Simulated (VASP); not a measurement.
# As2Se (Cm) in VASP: single point with PBE

Aim: the single point of As2Se with PBE.

Program: VASP 6.6.1. These are calculated values, not measurements. Logs are shortened: lines on timing, memory, paths and dates and some standing lists are left out, and cuts for length are marked.

## (1) The cell of the first run

The structure is monoclinic, space group Cm (No. 8). The conventional cell has a = 8.831 Å, b = 7.059 Å, c = 5.307 Å, α = 90.00°, β = 126.94°, γ = 90.00°. Within 3.6 Å of As (site symmetry m) lie 3 Se at 2.66 to 3.53 Å and 5 As at 2.66 to 2.83 Å. Within 3.5 Å of As (site symmetry m) lie 3 As at 2.66 Å and 1 Se at 2.66 Å. Within 3.6 Å of As (site symmetry 1) lie 5 As at 2.66 to 3.53 Å and 3 Se at 2.66 to 2.83 Å. Within 3.5 Å of Se (site symmetry m) lie 3 As at 2.66 Å and 1 Se at 2.66 Å. Se (site symmetry m) has 7 As at 2.66 to 3.53 Å and 1 Se at 2.66 Å within 3.6 Å.

## (2) Single point, PBE

INCAR

```
SYSTEM = As2Se
PREC = Accurate ; ENCUT = 520
EDIFF = 1E-6 ; ISMEAR = 0
SIGMA = 0.1 ; LREAL = .False.
LASPH = .True. ; NELM = 80
ALGO = Normal ; ISIF = 2
LWAVE = .False. ; LCHARG = .False.
GGA = PE ; NBANDS = 25
```

KPOINTS

```
regular mesh
0
Gamma
  8 8 8
  0 0 0
```

POSCAR

```
As2Se
1.0
   -3.5294180000      3.5294180000      2.6535710000
    3.5294180000     -3.5294180000      2.6535710000
    3.5294180000      3.5294180000     -2.6535710000
As Se
4 2
Direct
    0.8750000000      0.1250000000      0.7500000000
    0.2500000000      0.7500000000      0.5000000000
    0.8750000000      0.6250000000      0.7500000000
    0.8750000000      0.1250000000      0.2500000000
    0.5000000000      0.5000000000      0.0000000000
    0.3750000000      0.1250000000      0.2500000000
```

Potentials or basis: VASP PAW PBE potentials, release 64 (As, Se).

Started as:

```bash
> cat potpaw_PBE.64/As/POTCAR potpaw_PBE.64/Se/POTCAR > POTCAR
> mpirun -np 1 vasp_std > vasp.out
```

OUTCAR:

```text
SYSTEM = As2Se
   PREC = Accurate
   ENCUT = 520
   EDIFF = 1E-6
   ISMEAR = 0
   LREAL = .False.
   LASPH = .True.
   NELM = 80
   ISIF = 2
   GGA = PE

 ion  position               nearest neighbor table
   1  0.875  0.125  0.750-   5 2.66   2 2.66   4 2.83   4 2.83   3 2.83   3 2.83
   2  0.250  0.750  0.500-   1 2.66   3 2.66   6 2.66   4 2.66
   3  0.875  0.625  0.750-   2 2.66   5 2.66   1 2.83   6 2.83   1 2.83   6 2.83
   4  0.875  0.125  0.250-   2 2.66   5 2.66   6 2.83   1 2.83   1 2.83   6 2.83
   5  0.500  0.500  0.000-   4 2.66   3 2.66   6 2.66   1 2.66
   6  0.375  0.125  0.250-   2 2.66   5 2.66   4 2.83   3 2.83   4 2.83   3 2.83

  LATTYP: Found a body centered tetragonal cell.
 ALAT       =     7.0588360000
 C/A-ratio  =     0.7518437884

  Lattice vectors:

 A1 = (  -3.5294180000,   3.5294180000,   2.6535710000)
 A2 = (   3.5294180000,  -3.5294180000,   2.6535710000)
 A3 = (   3.5294180000,   3.5294180000,  -2.6535710000)

Analysis of symmetry for initial positions (statically):
=====================================================================
 Subroutine PRICEL returns:
 Original cell was already a primitive cell.

 Routine SETGRP: Setting up the symmetry group for a
 body centered tetragonal supercell.

 Subroutine GETGRP returns: Found  2 space group operations
 (whereof  2 operations were pure point group operations)
 out of a pool of 16 trial point group operations.

The static configuration has the point symmetry C_1h.

Analysis of symmetry for dynamics (positions and initial velocities):
=====================================================================
 Subroutine PRICEL returns:
 Original cell was already a primitive cell.

 Routine SETGRP: Setting up the symmetry group for a
 body centered tetragonal supercell.

 Subroutine GETGRP returns: Found  2 space group operations
 (whereof  2 operations were pure point group operations)
 out of a pool of 16 trial point group operations.

The dynamic configuration has the point symmetry C_1h.

 Subroutine INISYM returns: Found  2 space group operations
 (whereof  2 operations are pure point group operations),
 and found     1 'primitive' translations

----------------------------------------------------------------------------------------

                                     Primitive cell

  volume of cell :     132.2199

  direct lattice vectors                    reciprocal lattice vectors
    -3.529418000  3.529418000  2.653571000     0.000000000  0.141666416  0.188425333
     3.529418000 -3.529418000  2.653571000     0.141666416  0.000000000  0.188425333
     3.529418000  3.529418000 -2.653571000     0.141666416  0.141666416  0.000000000

  length of vectors
     5.652877311  5.652877311  5.652877311     0.235740280  0.235740280  0.200346567

  position of ions in fractional coordinates (direct lattice)
     0.875000000  0.125000000  0.750000000
     0.250000000  0.750000000  0.500000000
     0.875000000  0.625000000  0.750000000
     0.875000000  0.125000000  0.250000000
     0.500000000  0.500000000  0.000000000
     0.375000000  0.125000000  0.250000000

  ion indices of the primitive-cell ions
   primitive index   ion index
                 1           1
                 2           2
                 3           3
                 4           4
                 5           5
                 6           6

----------------------------------------------------------------------------------------

 KPOINTS: regular mesh

Automatic generation of k-mesh.
 Grid dimensions read from file:
 generate k-points for:    8    8    8

 Generating k-lattice:

  Cartesian coordinates                     Fractional coordinates (reciprocal lattice)
     0.000000000  0.017708302  0.023553167     0.125000000 -0.000000000  0.000000000
     0.017708302  0.000000000  0.023553167    -0.000000000  0.125000000  0.000000000
     0.017708302  0.017708302  0.000000000     0.000000000  0.000000000  0.125000000

  Length of vectors
     0.029467535  0.029467535  0.025043321

  Shift w.r.t. Gamma in fractional coordinates (k-lattice)
     0.000000000  0.000000000  0.000000000

 Subroutine IBZKPT returns following result:
 ===========================================

 Found    150 irreducible k-points:

 Following reciprocal coordinates:
            Coordinates               Weight
  0.000000  0.000000  0.000000      1.000000
  0.125000 -0.000000  0.000000      2.000000
  0.125000 -0.000000 -0.125000      4.000000
 -0.000000  0.125000 -0.125000      2.000000
  0.250000 -0.000000  0.000000      2.000000
  0.250000 -0.000000 -0.250000      4.000000
[... 16 lines left out ...]
 -0.000000  0.500000 -0.125000      4.000000
  0.500000  0.125000  0.000000      4.000000
 [... further k-points ...]
   k-points           NKPTS =    150   k-points in BZ     NKDIM =    150   number of bands    NBANDS=     25
   number of dos      NEDOS =    301   number of ions     NIONS =      6
   total plane-waves  NPLWV =  74088
   dimension x,y,z NGX =    42 NGY =   42 NGZ =   42
   dimension x,y,z NGXF=    84 NGYF=   84 NGZF=   84
   ions per type =               4   2
   NGX,Y,Z   is equivalent  to a cutoff of  12.35, 12.35, 12.35 a.u.
   NGXF,Y,Z  is equivalent  to a cutoff of  24.70, 24.70, 24.70 a.u.
 SYSTEM =  As2Se
   PREC   = accura    normal or accurate (medium, high low for compatibility)
   ISTART =      0    job   : 0-new  1-cont  2-samecut
   ICHARG =      2    charge: 1-file 2-atom 10-const
   ISPIN  =      1    spin polarized calculation?
   LNONCOLLINEAR =      F non collinear calculations
   LSORBIT =      F    spin-orbit coupling
   LASPH  =      T    aspherical Exc in radial PAW
   ENCUT  =  520.0 eV  38.22 Ry    6.18 a.u.  10.51 10.51 10.51*2*pi/ulx,y,z
   NELM   =     80;   NELMIN=  2; NELMDL= -5     # of ELM steps
   EDIFF  = 0.1E-05   stopping-criterion for ELM
   LREAL  =      F    real-space projection
   EDIFFG = 0.1E-04   stopping-criterion for IOM
   NSW    =      0    number of steps for IOM
   IBRION =     -1    ionic relax: 0-MD 1-quasi-New 2-CG
   NFREE  =      0    steps in history (QN), initial steepest desc. (CG)
   ISIF   =      2    stress and relaxation
   ISYM   =      2    0-nonsym 1-usesym 2-fastsym
   POTIM  = 0.5000    time-step for ionic-motion
   TEBEG  =    0.0;   TEEND  =   0.0 temperature during run
   PSTRESS=    0.0 pullay stress
   NELECT =      32.0000    total number of electrons
   NUPDOWN=      -1.0000    fix difference up-down
   EMIN   =  10.00;   EMAX   =-10.00  energy-range for DOS
   EFERMI =   0.00;   METHOD = LEGACY
   ISMEAR =     0;   SIGMA  =   0.10  broadening in eV -4-tet -1-fermi 0-gaus
   EFERMI_NEDOS =   21; number of points for ismear=-14 and -15
   IALGO  =     38    algorithm
   IMIX   =      4    mixing-type and parameters
     AMIX     =   0.40;   BMIX     =  1.00
     AMIX_MAG =   1.60;   BMIX_MAG =  1.00
  volume/ion in A,a.u.               =      22.04       148.71
  Fermi-wavevector in a.u.,A,eV,Ry     =   1.020217  1.927930 14.161523  1.040843
  Thomas-Fermi vector in A             =   2.153774
   LORBIT       =      0    0 simple, 1 ext, 2 COOP (PROOUT), +10 PAW based schemes
   GGA     = PE    functional components
   LHFCALC =     F    Hartree Fock is set to
   AEXX    =    0.0000 exact exchange contribution
   IVDW    =     0    specifies the selected vdW correction
   LEPSILON=     F    determine dielectric tensor
   LRPA    =     F    only Hartree local field effects (RPA)
 non-spin polarized calculation
 Gauss-broadening in eV      SIGMA  =   0.10
  energy-cutoff  :      520.00
  volume of cell :      132.22
 maximum number of plane-waves:      3605
   NGX = 21   NGY = 21   NGZ = 21

 number of electron      32.0000000 magnetization

 Free energy of the ion-electron system (eV)
  ---------------------------------------------------
  ext. energy  EPLUGINS =         0.00000000
  ---------------------------------------------------
  free energy    TOTEN  =       -24.51549720 eV

  energy without entropy =      -24.50019560  energy(sigma->0) =      -24.50784640

 E-fermi :   4.8138     XC(G=0):  -9.9492

 val. band max:        4.8098806737   @ k =  -0.2500  -0.2500   0.3750
 cond. band min:       4.8148832583   @ k =   0.0000  -0.3750  -0.2500
 fundamental gap:      0.0050025846
 Fermi energy:         4.8137518637

 k-point     1 :       0.0000    0.0000    0.0000
  band No.  band energies     occupation
      1     -10.5152      2.00000
      2      -7.7503      2.00000
      3      -6.8546      2.00000
      4      -5.6015      2.00000
      5      -4.4528      2.00000
      6      -4.0950      2.00000
[... 17 lines left out ...]
     24      10.1482      0.00000
     25      11.0071      0.00000

 k-point     2 :       0.1250   -0.0000    0.0000
  band No.  band energies     occupation
      1     -10.4213      2.00000
      2      -7.8115      2.00000
      3      -6.9645      2.00000
      4      -5.6415      2.00000
      5      -4.7672      2.00000
      6      -4.0488      2.00000
[... 17 lines left out ...]
     24       9.9286      0.00000
     25      11.1303      0.00000

 k-point     3 :       0.1250   -0.0000   -0.1250
  band No.  band energies     occupation
      1     -10.4243      2.00000
      2      -7.8409      2.00000
      3      -6.8958      2.00000
      4      -5.6589      2.00000
      5      -4.6794      2.00000
      6      -4.1791      2.00000
[... 17 lines left out ...]
     24       9.8195      0.00000
     25      11.1030      0.00000

 k-point     4 :      -0.0000    0.1250   -0.1250
  band No.  band energies     occupation
      1     -10.4210      2.00000
      2      -7.9470      2.00000
      3      -6.7134      2.00000
      4      -5.6357      2.00000
      5      -4.6628      2.00000
      6      -4.3324      2.00000
[... 17 lines left out ...]
     24       9.6903      0.00000
     25      11.0393      0.00000

 k-point     5 :       0.2500   -0.0000    0.0000
  band No.  band energies     occupation
      1     -10.1526      2.00000
      2      -7.9453      2.00000
      3      -7.2998      2.00000
      4      -5.7323      2.00000
      5      -5.4358      2.00000
      6      -3.7217      2.00000
[... 17 lines left out ...]
     24       9.6269      0.00000
     25      10.4660      0.00000

 k-point     6 :       0.2500   -0.0000   -0.2500
  band No.  band energies     occupation
      1     -10.1648      2.00000
      2      -8.0725      2.00000
      3      -6.9671      2.00000
      4      -6.0474      2.00000
      5      -5.1430      2.00000
      6      -3.9531      2.00000
[... 17 lines left out ...]
     24       9.4493      0.00000
     25      10.3415      0.00000
[... 393 lines left out ...]
 k-point    21 :       0.5000   -0.0000   -0.3750
  band No.  band energies     occupation
      1      -9.5604      2.00000
      2      -8.5521      2.00000
      3      -7.1911      2.00000
      4      -6.6909      2.00000
      5      -5.5491      2.00000
      6      -3.3244      2.00000
[... 17 lines left out ...]
     24       9.7187      0.00000
     25      10.6419      0.00000

 k-point    22 :       0.1250    0.3750    0.5000
  band No.  band energies     occupation
      1      -9.5030      2.00000
      2      -8.7829      2.00000
      3      -7.2186      2.00000
      4      -6.2567      2.00000
      5      -5.3102      2.00000
      6      -3.9168      2.00000
[... 17 lines left out ...]
     24       8.9985      0.00000
     25      10.6001      0.00000

 k-point    23 :      -0.0000    0.5000   -0.1250
  band No.  band energies     occupation
      1      -9.5554      2.00000
      2      -8.6190      2.00000
      3      -6.9519      2.00000
      4      -6.8463      2.00000
      5      -5.4839      2.00000
      6      -3.4422      2.00000
[... 17 lines left out ...]
     24       9.4080      0.00000
     25      10.6246      0.00000

 k-point    24 :       0.5000    0.1250    0.0000
  band No.  band energies     occupation
      1      -9.6279      2.00000
      2      -8.2570      2.00000
      3      -7.7976      2.00000
      4      -6.2271      2.00000
      5      -5.6275      2.00000
      6      -3.1469      2.00000
[... 17 lines left out ...]
     24       9.7316      0.00000
     25      10.6390      0.00000

 [... further k-points ...]

------------------------ aborting loop because EDIFF is reached ----------------------------------------

  FORCE on cell =-STRESS in cart. coord.  units (eV):
  Direction    XX          YY          ZZ          XY          YZ          ZX
  --------------------------------------------------------------------------------------
  -------------------------------------------------------------------------------------
  Total       -0.0528908      0.4611769     -0.0009923      0.0000000      0.2819298      0.0000000
  in kB       -0.6409052      5.5883195     -0.0120236      0.0000000      3.4162900      0.0000000
  external PRESSURE =       1.6451302 kB  Pullay stress =       0.0000000 kB

 VOLUME and BASIS-vectors are now :
 -----------------------------------------------------------------------------
  energy-cutoff  :      520.00
  volume of cell :      132.22
      direct lattice vectors                 reciprocal lattice vectors
    -3.529418000  3.529418000  2.653571000     0.000000000  0.141666416  0.188425333
     3.529418000 -3.529418000  2.653571000     0.141666416  0.000000000  0.188425333
     3.529418000  3.529418000 -2.653571000     0.141666416  0.141666416  0.000000000

 POSITION                                       TOTAL-FORCE (eV/Angst)
 -----------------------------------------------------------------------------------
      0.00000      5.29413      0.66339        -0.000000     -0.350037     -0.443079
      3.52942     -0.00000      1.32679        -0.000000      0.122185      0.002050
      1.76471      3.52942      1.99018        -0.242711     -0.007263      0.433213
     -1.76471      3.52942      1.99018         0.242711     -0.007263      0.433213
      0.00000      0.00000      2.65357        -0.000000     -0.192044      0.362345
     -0.00000      1.76471      0.66339         0.000000      0.434421     -0.787741
 -----------------------------------------------------------------------------------
    total drift:                                0.000000      0.000170      0.000044

  FREE ENERGIE OF THE ION-ELECTRON SYSTEM (eV)
  ---------------------------------------------------
  free  energy   TOTEN  =       -24.5154972016 eV

  energy  without entropy=      -24.5001955979  energy(sigma->0) =      -24.50784640
```

It took 3.6 min on 1 thread of Intel Xeon 6975P-C (Granite Rapids), shared host; peak memory 0.54 GiB.

What came out:

```
Free energy            : -24.5155 eV
Pressure               : 0.2 GPa
Largest force          : 0.900 eV/Å
Band gap on the k mesh : zero (bands 16 and 17 overlap by 0.63 eV)
```

Forces in eV/Å, atoms in the order of the input:
```
As   0.000 -0.350 -0.443
As   0.000  0.122  0.002
As  -0.243 -0.007  0.433
As   0.243 -0.007  0.433
Se   0.000 -0.192  0.362
Se   0.000  0.434 -0.788
```
